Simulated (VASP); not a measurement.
# Mg: single point with PBEsol

The system is Mg.

```xyz
2
Lattice="2.9073 0.0000 0.0000 -1.4537 2.5178 0.0000 0.0000 0.0000 4.6752" Properties=species:S:1:pos:R:3 pbc="T T T"
Mg    0.0000    1.6786    1.1688
Mg    1.4537    0.8393    3.5064
```

| Item | Value |
| --- | --- |
| Program | VASP 6.6.1 |
| Task | single point |
| Functional | PBEsol |
| Potentials or basis | VASP PAW PBE potentials, release 64 (Mg) |
| Cutoff | 520 eV |
| k mesh | 15 × 15 × 8 |
| Occupations | fermi-dirac, width 0.1 eV |
| Spin | no spin polarisation |
| Dipole correction | no |
| Further INCAR settings | ALGO = Normal; EDIFF = 1e-06; NBANDS = 9 |

* Pressure: 17.8 GPa
* Band gap on the k mesh: zero (bands 2 and 3 overlap by 2.09 eV)

Levels at points of the mesh, in eV from the Fermi level:
| k point | band 1 | band 2 | band 3 | band 4 | band 5 |
| --- | --- | --- | --- | --- | --- |
| (0.00, 0.00, 0.00) | -8.29 | -2.10 | -1.13 | 12.60 | 12.60 |
| (0.00, 0.00, 0.50) | -6.58 | -6.58 | 6.14 | 6.14 | 13.39 |

It took 13 s on 1 thread of Intel Xeon 8481C, with other jobs on the host, peak memory 0.18 GiB.

Caveat: the cell stands under pressure; the PAW data sets were made with another functional, which shifts forces and pressure a little.
